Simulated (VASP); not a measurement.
Here is a VASP 6.6.1 calculation.

The input INCAR:

```
PREC     = Accurate       # precision mode
ENCUT    = 500            # plane-wave cutoff, eV
EDIFF    = 1E-7           # SCF threshold, eV
ISMEAR   = -1             # smearing method
SIGMA    = 0.15           # smearing width, eV
LREAL    = F              # projectors in reciprocal space
LASPH    = T              # aspherical terms in the spheres
NELM     = 120            # most SCF steps
ALGO     = Normal         # electronic algorithm
ISIF     = 3              # what is computed and relaxed
LWAVE    = F              # write WAVECAR
LCHARG   = F              # write CHGCAR
GGA      = CA             # functional
IBRION   = 2              # ionic algorithm
NSW      = 80             # ionic steps
EDIFFG   = -0.001         # ionic threshold
GGA_COMPAT= F            
NELMIN   = 4
```

Contents of KPOINTS:

```
regular mesh
0
Gamma
  6 6 6
```

The input POSCAR:

```
W
1.0
    5.0031993961      0.0000000000      0.0000000000
    0.0000000000      5.0031993961      0.0000000000
    0.0000000000      0.0000000000      5.0031993961
W
8
Direct
    0.2500000000      0.0000000000      0.5000000000
    0.7500000000      0.0000000000      0.5000000000
    0.0000000000      0.5000000000      0.2500000000
    0.0000000000      0.5000000000      0.7500000000
    0.5000000000      0.7500000000      0.0000000000
    0.5000000000      0.2500000000      0.0000000000
    0.0000000000      0.0000000000      0.0000000000
    0.5000000000      0.5000000000      0.5000000000
```

Potentials or basis: VASP PAW LDA potentials, release 64 (W_sv).

Run with:

```console
$ cat potpaw_LDA.64/W_sv/POTCAR > POTCAR
$ mpirun -np 1 vasp_std > vasp.out
```

(1) What does it give for the relaxed cell?

(2) Predict the band gap on the k mesh.

## Answers

(1) a = 5.013 Å, b = 5.013 Å, c = 5.013 Å, α = 90.00°, β = 90.00°, γ = 90.00°.

(2) zero (bands 56 and 57 overlap by 0.90 eV).

Caveat: spin-orbit coupling is left out, which moves the levels of the heavy elements.

The LDA cell relaxation behind this (8 atoms in its input) took 9.6 min of wall time on one MPI rank of virtual AMD Turin. The host was shared with other jobs.
